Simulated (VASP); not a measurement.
# Mg4CdS3 (Pm-3m) in VASP: relaxation of cell and atoms with PBE

Aim: the relaxation of cell and atoms of Mg4CdS3 with PBE.

Program: VASP 6.6.1. These are calculated values, not measurements. Logs are shortened: lines on timing, memory, paths and dates and some standing lists are left out, and cuts for length are marked.

## Step 1: The cell of the first run

Symmetry: Pm-3m, No. 221, cubic system. Conventional cell: a = 5.527 Å, b = 5.527 Å, c = 5.527 Å, α = 90.00°, β = 90.00°, γ = 90.00°. Within 3.6 Å of Mg (site symmetry 4/mmm) lie 2 Cd at 2.76 Å and 4 S at 2.76 Å. Mg (site symmetry m-3m) has 6 S at 2.76 Å within 3.6 Å. Cd (site symmetry m-3m) has 6 Mg at 2.76 Å within 3.6 Å. Within 3.6 Å of S (site symmetry 4/mmm) lie 6 Mg at 2.76 Å.

The cell was generated, and may not be a known phase.

## Step 2: Relaxation of cell and atoms, PBE

The input, INCAR:

```
ALGO = Normal
EDIFF = 1E-7
EDIFFG = -0.08
ENCUT = 840
GGA = PE
GGA_COMPAT = False
IBRION = 2
ISIF = 3
ISMEAR = 0
LASPH = True
LCHARG = False
LREAL = False
LWAVE = False
NELM = 120
NELMIN = 4
NSW = 36
PREC = Accurate
SIGMA = 0.2
```

The input, KPOINTS:

```
k-points
0
Gamma
  3 3 3
```

The input, POSCAR:

```
Mg4CdS3
1.0
    5.5274784900      0.0000000000      0.0000000000
    0.0000000000      5.5274784900      0.0000000000
    0.0000000000      0.0000000000      5.5274784900
Mg Cd S
4 1 3
Direct
    0.0000000000      0.5000000000      0.5000000000
    0.5000000000      0.0000000000      0.5000000000
    0.5000000000      0.5000000000      0.0000000000
    0.0000000000      0.0000000000      0.0000000000
    0.5000000000      0.5000000000      0.5000000000
    0.5000000000      0.0000000000      0.0000000000
    0.0000000000      0.5000000000      0.0000000000
    0.0000000000      0.0000000000      0.5000000000
```

Potentials or basis: VASP PAW PBE potentials, release 64 (Mg_sv, Cd_sv_GW, S).

The run is started by

```
cat potpaw_PBE.64/Mg_sv/POTCAR potpaw_PBE.64/Cd_sv_GW/POTCAR potpaw_PBE.64/S/POTCAR > POTCAR
mpirun -np 1 vasp_std > vasp.out
```

OUTCAR:

```text
EDIFF = 1E-7
   EDIFFG = -0.08
   ENCUT = 840
   GGA = PE
   IBRION = 2
   ISIF = 3
   ISMEAR = 0
   LASPH = True
   LREAL = False
   NELM = 120
   NELMIN = 4
   NSW = 36
   PREC = Accurate

 ion  position               nearest neighbor table
   1  0.000  0.500  0.500-
   2  0.500  0.000  0.500-
   3  0.500  0.500  0.000-
   4  0.000  0.000  0.000-
   5  0.500  0.500  0.500-
   6  0.500  0.000  0.000-
   7  0.000  0.500  0.000-
   8  0.000  0.000  0.500-

  LATTYP: Found a simple cubic cell.
 ALAT       =     5.5274784900

  Lattice vectors:

 A1 = (   5.5274784900,   0.0000000000,   0.0000000000)
 A2 = (   0.0000000000,   5.5274784900,   0.0000000000)
 A3 = (   0.0000000000,   0.0000000000,   5.5274784900)

Analysis of symmetry for initial positions (statically):
=====================================================================
 Subroutine PRICEL returns:
 Original cell was already a primitive cell.

 Routine SETGRP: Setting up the symmetry group for a
 simple cubic supercell.

 Subroutine GETGRP returns: Found 48 space group operations
 (whereof 48 operations were pure point group operations)
 out of a pool of 48 trial point group operations.

The static configuration has the point symmetry O_h .

Analysis of symmetry for dynamics (positions and initial velocities):
=====================================================================
 Subroutine PRICEL returns:
 Original cell was already a primitive cell.

 Routine SETGRP: Setting up the symmetry group for a
 simple cubic supercell.

 Subroutine GETGRP returns: Found 48 space group operations
 (whereof 48 operations were pure point group operations)
 out of a pool of 48 trial point group operations.

The dynamic configuration has the point symmetry O_h .

 Subroutine INISYM returns: Found 48 space group operations
 (whereof 48 operations are pure point group operations),
 and found     1 'primitive' translations

[... 151 lines left out ...]
      direct lattice vectors                 reciprocal lattice vectors
     5.527478490  0.000000000  0.000000000     0.180914318  0.000000000  0.000000000
     0.000000000  5.527478490  0.000000000     0.000000000  0.180914318  0.000000000
     0.000000000  0.000000000  5.527478490     0.000000000  0.000000000  0.180914318

 POSITION                                       TOTAL-FORCE (eV/Angst)
 -----------------------------------------------------------------------------------
      0.00000      2.76374      2.76374         0.000000      0.000000      0.000000
      2.76374      0.00000      2.76374         0.000000      0.000000      0.000000
      2.76374      2.76374      0.00000         0.000000      0.000000      0.000000
      0.00000      0.00000      0.00000         0.000000      0.000000      0.000000
      2.76374      2.76374      2.76374         0.000000      0.000000      0.000000
      2.76374      0.00000      0.00000         0.000000      0.000000      0.000000
      0.00000      2.76374      0.00000         0.000000      0.000000      0.000000
      0.00000      0.00000      2.76374         0.000000      0.000000      0.000000
 -----------------------------------------------------------------------------------
    total drift:                                0.000000      0.000000      0.000000

  FREE ENERGIE OF THE ION-ELECTRON SYSTEM (eV)
  ---------------------------------------------------
  free  energy   TOTEN  =       -24.9880068337 eV

  energy  without entropy=      -24.9069714081  energy(sigma->0) =      -24.94748912

--------------------------------------- Ionic step        2  -------------------------------------------

 number of electron      77.9999993 magnetization

 Free energy of the ion-electron system (eV)
  ---------------------------------------------------
  ext. energy  EPLUGINS =         0.00000000
  ---------------------------------------------------
  free energy    TOTEN  =       -25.06458472 eV

  energy without entropy =      -24.96837713  energy(sigma->0) =      -25.01648093

 E-fermi :   4.6061     XC(G=0):  -9.6141

 val. band max:        4.5374132020   @ k =   0.3333   0.3333   0.3333
 cond. band min:       4.6516729018   @ k =   0.3333   0.3333   0.0000
 fundamental gap:      0.1142596999
 Fermi energy:         4.6060572371

 k-point     1 :       0.0000    0.0000    0.0000
  band No.  band energies     occupation
      1     -98.9257      2.00000
      2     -72.2625      2.00000
      3     -71.8789      2.00000
      4     -71.8789      2.00000
      5     -71.8788      2.00000
      6     -59.9547      2.00000
[... 185 lines left out ...]
     45       8.9719      0.00000
     46       8.9732      0.00000

------------------------ aborting loop because EDIFF is reached ----------------------------------------

  FORCE on cell =-STRESS in cart. coord.  units (eV):
  Direction    XX          YY          ZZ          XY          YZ          ZX
  --------------------------------------------------------------------------------------
  -------------------------------------------------------------------------------------
  Total       -0.0953924     -0.0953924     -0.0953924     -0.0000000      0.0000000      0.0000000
  in kB       -0.9529915     -0.9529915     -0.9529915     -0.0000000      0.0000000      0.0000000
  external PRESSURE =      -0.9529915 kB  Pullay stress =       0.0000000 kB

 VOLUME and BASIS-vectors are now :
 -----------------------------------------------------------------------------
  energy-cutoff  :      840.00
  volume of cell :      160.37
      direct lattice vectors                 reciprocal lattice vectors
     5.433067571  0.000000000 -0.000000000     0.184058083 -0.000000000 -0.000000000
     0.000000000  5.433067571  0.000000000    -0.000000000  0.184058083 -0.000000000
     0.000000000  0.000000000  5.433067571     0.000000000 -0.000000000  0.184058083

 POSITION                                       TOTAL-FORCE (eV/Angst)
 -----------------------------------------------------------------------------------
      0.00000      2.71653      2.71653         0.000000      0.000000      0.000000
      2.71653      0.00000      2.71653        -0.000000      0.000000      0.000000
      2.71653      2.71653      0.00000        -0.000000     -0.000000      0.000000
      0.00000      0.00000      0.00000        -0.000000     -0.000000      0.000000
      2.71653      2.71653      2.71653         0.000000      0.000000      0.000000
      2.71653      0.00000     -0.00000        -0.000000     -0.000000      0.000000
      0.00000      2.71653      0.00000        -0.000000     -0.000000      0.000000
      0.00000      0.00000      2.71653        -0.000000     -0.000000      0.000000
 -----------------------------------------------------------------------------------
    total drift:                                0.000000      0.000000      0.000000

  FREE ENERGIE OF THE ION-ELECTRON SYSTEM (eV)
  ---------------------------------------------------
  free  energy   TOTEN  =       -25.0645847232 eV

  energy  without entropy=      -24.9683771288  energy(sigma->0) =      -25.01648093

 reached required accuracy - stopping structural energy minimisation
```

Run time: 3.1 min. Hardware: 1 thread of Intel Xeon Platinum 8259CL at 2.50GHz (Skylake/Cascade Lake), shared host; peak memory 0.44 GiB.

What came out:

* Free energy: -25.0646 eV
* Relaxed volume: 20.05 Å³/atom
* Relaxed cell: a = 5.433 Å, b = 5.433 Å, c = 5.433 Å, α = 90.00°, β = 90.00°, γ = 90.00°
* Space group after relaxing (to 0.1 Å): Pm-3m (No. 221)
* Energy gained by relaxing: 9.6 meV/atom
* Ionic steps: 2
* Pressure after relaxing: -0.1 GPa
* Band gap on the k mesh: zero (bands 39 and 40 overlap by 0.64 eV)

Step by step:
| step | energy change (eV) | largest force (eV/Å) | pressure (GPa) | volume (Å³) |
| --- | --- | --- | --- | --- |
| 1 | 0.0000 | 0.0000 | -2.69 | 168.88 |
| 2 | -0.0766 | 0.0000 | -0.10 | 160.37 |

Final structure:
```yaml
crystal:
  lattice:
    - [5.43307, 0.00000, 0.00000]
    - [0.00000, 5.43307, 0.00000]
    - [0.00000, 0.00000, 5.43307]
  atoms:
    - { symbol: Mg, position: [0.00000, 0.50000, 0.50000] }
    - { symbol: Mg, position: [0.50000, 0.00000, 0.50000] }
    - { symbol: Mg, position: [0.50000, 0.50000, 0.00000] }
    - { symbol: Mg, position: [0.00000, 0.00000, 0.00000] }
    - { symbol: Cd, position: [0.50000, 0.50000, 0.50000] }
    - { symbol: S, position: [0.50000, 0.00000, 0.00000] }
    - { symbol: S, position: [0.00000, 0.50000, 0.00000] }
    - { symbol: S, position: [0.00000, 0.00000, 0.50000] }
```

Caveat: the k points lie up to 0.39 Å⁻¹ apart in the final cell, too coarse for converged energies and pressures of a metal; semilocal functionals underestimate gaps, and a narrow one can read as zero.

The gap in the log of VASP goes by the Fermi energy; the results here count the filled bands.